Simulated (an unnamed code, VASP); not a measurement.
# Ba in VASP and in the unnamed code

INCAR

```
  PREC = Accurate
  ENCUT = 600
  EDIFF = 1E-7
  ISMEAR = -1
  SIGMA = 0.1
  LREAL = False
  LASPH = True
  NELM = 80
  ALGO = Normal
  ISIF = 3
  LWAVE = False
  LCHARG = False
  IBRION = 2
  NSW = 80
  EDIFFG = -0.01
```

The input KPOINTS:

```
regular mesh
0
Gamma
  6 6 6
```

The input POSCAR:

```
Ba
1.0
    0.0000000000      4.3860266073      4.3860266073
    4.3860266073      0.0000000000      4.3860266073
    4.3860266073      4.3860266073      0.0000000000
Ba
2
Direct
    0.1250000000      0.1250000000      0.1250000000
    0.8750000000      0.8750000000      0.8750000000
```

Input for the unnamed code:

```yaml
crystal:
  lattice:
    - [0.0, 4.3860266073, 4.3860266073]
    - [4.3860266073, 0.0, 4.3860266073]
    - [4.3860266073, 4.3860266073, 0.0]
  atoms:
    - { symbol: Ba, position: [0.125, 0.125, 0.125] }
    - { symbol: Ba, position: [0.875, 0.875, 0.875] }
hamiltonian:
  xc: lda
  pseudopotentials:
    kind: paw
    paw:
      Ba: "pseudopotentials/Ba.paw"
basis:
  ecutwfc: 420
  fft_grid_basis: typed
kpoints:
  mp_grid: { grid: [6, 6, 6], shift: [0, 0, 0] }
magnetization:
  spin_polarized: false
scf:
  occupations: { method: fermi_dirac, width: 0.1 }
relax:
  max_steps: 60
  f_tol: 0.01
  cell: {}
output:
  write_density: true
  write_potential: true
  elf: true
  volumetric_format: npy
```

Alike in both runs: task relaxation of cell and atoms; functional LDA; k mesh 6 × 6 × 6; occupations fermi-dirac, width 0.1 eV; no spin polarisation.

```csv
,VASP,unnamed code
version,VASP 6.6.1,unnamed code
potentials or method,"VASP PAW LDA potentials, release 64 (Ba_sv), cutoff 600 eV","plane waves (420 eV) with PAW, scalar-relativistic"
valence electrons in the cell,20,20
```

The unnamed code gave:

| Property | Result |
| --- | --- |
| relaxed volume (Å³/atom) | 48.35 |
| relaxed length of the cell vector where the two differ most in proportion (Å) | 5.152 |

Question: Which values does VASP return?

Answer: Relaxed volume (Å³/atom): 50.58; relaxed length of the cell vector where the two differ most in proportion (Å): 5.230.

The unnamed code warns that its potentials were made for another functional, while VASP's fit it. LDA's correlation is that of Perdew and Zunger in VASP and of Perdew and Wang (1992) in the unnamed code.

Spin-orbit coupling is off throughout. Noted on VASP's run: the volume moved by over 15 %.

Run times:

|  | VASP | unnamed code |
| --- | --- | --- |
| wall time | not given | 6.5 s |
| run on | 1 core | 2 threads |
| processor | AMD EPYC 9R45 (Zen 5) | Intel Xeon 6975P-C (Granite Rapids) |
| launch command | `mpirun -np 1 vasp_std > vasp.out` | not recorded |

Each time is that of a single run on a shared host, so it is rough. The unnamed code's time covers its whole relaxation, of 9 steps. The unnamed code was a development build. These times show the scale of the cost.
